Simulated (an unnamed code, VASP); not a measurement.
# Two plane-wave programs on NaIr2

```
Na Ir
1.0
     5.14054    0.00000    0.00000
     0.00000    5.14054    0.00000
     0.00000    0.00000    4.86982
Na Ir
2 4
Direct
  0.00000 0.00000 0.00000
  0.50000 0.50000 0.50000
  0.34143 0.34143 0.00000
  0.15857 0.84143 0.50000
  0.65857 0.65857 0.00000
  0.84143 0.15857 0.50000
```

Alike in both runs: functional PBE; k mesh 4 × 4 × 6; occupations gaussian, width 0.1 eV; no spin polarisation.

The unnamed code relaxed the structure, and its values are those at the end. VASP's run is a single point on that final structure, the one shown.

|  | VASP | unnamed code |
| --- | --- | --- |
| version | VASP 6.6.1 | unnamed code |
| potentials or method | VASP PAW PBE potentials, release 64 (Na_pv, Ir) | scalar-relativistic, plane waves, PAW |
| plane-wave cutoff (eV) | 520 | 420 |
| valence electrons in the cell | 50 | 86 |

```csv
,VASP,unnamed code,unnamed code less VASP
gap on the k mesh at the Fermi level (eV),none,none,-
pressure (GPa),0.1,0.0,-0.10
rms of the force components (eV/Å),0.019,0.004,-0.0157
```

A gap of «none» marks a metal or a gap that the smearing closes. VASP's potentials hold 50 valence electrons a cell and the unnamed code's 86, so a difference there can come from the potentials and not from the codes.

Neither program's run includes spin-orbit coupling.

Cost of the runs:

|  | unnamed code | VASP |
| --- | --- | --- |
| wall time | 60 s | not given |
| run on | 1 thread | 1 core |
| processor | Intel Xeon 6975P-C (Granite Rapids) | virtual AMD Turin |
| launch command | `dft run input.yaml --threads 1 --pin off --max-ram 2560MiB --backend cpu --events-out ev --progress --plain --runs-dir out` | `mpirun -np 1 vasp_std > vasp.out` |

Each time is that of a single run on a host shared with other jobs, which can slow it. The unnamed code's time covers its whole relaxation, of 16 steps. The unnamed code was a development build. These times show the scale of the cost.
